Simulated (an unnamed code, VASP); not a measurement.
## PbS: VASP beside the unnamed code

POSCAR

```
PbS
1.0
    0.0000000000      2.9412293325      2.9412293325
    2.9412293325      0.0000000000      2.9412293325
    2.9412293325      2.9412293325      0.0000000000
Pb S
1 1
Direct
    0.0000000000      0.0000000000      0.0000000000
    0.5000000000      0.5000000000      0.5000000000
```

The input INCAR.step1:

```
SYSTEM = PbS
  PREC = Accurate
  ENCUT = 520
  EDIFF = 1E-5
  ISMEAR = 0
  SIGMA = 0.01
  LREAL = .FALSE.
  LASPH = .TRUE.
  NELM = 80
  ALGO = Normal
  ISIF = 2
  LWAVE = .TRUE.
  LCHARG = .FALSE.
  GGA = PE
  NBANDS = 17
```

The input INCAR.step2:

```
SYSTEM = PbS
  PREC = Accurate
  ENCUT = 520
  EDIFF = 1E-6
  ISMEAR = 0
  SIGMA = 0.01
  LREAL = .FALSE.
  LASPH = .TRUE.
  NELM = 80
  ALGO = Normal
  ISIF = 2
  LWAVE = .FALSE.
  LCHARG = .FALSE.
  GGA = PE
  LHFCALC = .TRUE.
  HFSCREEN = 0.2079
  PRECFOCK = Normal
  ISTART = 1
  NBANDS = 17
```

File KPOINTS:

```
regular mesh
0
G
  6 6 6
  0 0 0
```

Input for the unnamed code:

```yaml
crystal:
  lattice:
    - [0.0, 2.9412293325, 2.9412293325]
    - [2.9412293325, 0.0, 2.9412293325]
    - [2.9412293325, 2.9412293325, 0.0]
  atoms:
    - { symbol: Pb, position: [0.0, 0.0, 0.0] }
    - { symbol: S, position: [0.5, 0.5, 0.5] }
kpoints:
  mp_grid: { grid: [6, 6, 6] }
  band_path:
    path:
      - [0.0, 0.0, 0.0]
      - [0.5, 0.0, 0.5]
      - [0.625, 0.25, 0.625]
      - [0.375, 0.375, 0.75]
      - [0.5, 0.5, 0.5]
      - [0.5, 0.25, 0.75]
    npoints: 1
hamiltonian:
  xc: hse06
scf:
  occupations: { method: fixed }
  n_extra_bands: 4
output:
  forces: true
  stress: true
  eigenvalues: true
```

Change from the starting cell: hydrostatic strain -1.5%.

Alike in both runs: task single point; functional HSE06; k mesh 6 × 6 × 6; no spin polarisation.

|  | VASP | unnamed code |
| --- | --- | --- |
| version | VASP 6.6.1 | unnamed code |
| potentials or method | VASP PAW PBE potentials, release 64 (Pb_d, S) | plane waves, PAW |
| plane-wave cutoff (eV) | 520 | 420 |
| occupations | gaussian, width 0.01 eV | fixed |
| valence electrons in the cell | 20 | 20 |

The unnamed code gave:

| Property | Result |
| --- | --- |
| gap on the k mesh at the Fermi level (eV) | 0.67 |
| pressure (GPa) | 2.7 |

Question: Estimate VASP's values.

Answer: gap on the k mesh at the Fermi level (eV): 0.68; pressure (GPa): 2.6.

The unnamed code's warnings: stress exchange threshold loose, stress scf threshold loose.

Neither program's run includes spin-orbit coupling.

Time and hardware:

- unnamed code: 61 s of wall time on 4 threads (processor not recorded), started by `dft run input.yaml --threads 4 --pin off --max-ram 3686MiB --backend cpu --events-out ev --progress --plain --runs-dir out`.

Each run was timed once on a host shared with other jobs, which can slow it. A run may also have computed things that aren't shown. The unnamed code was a development build.
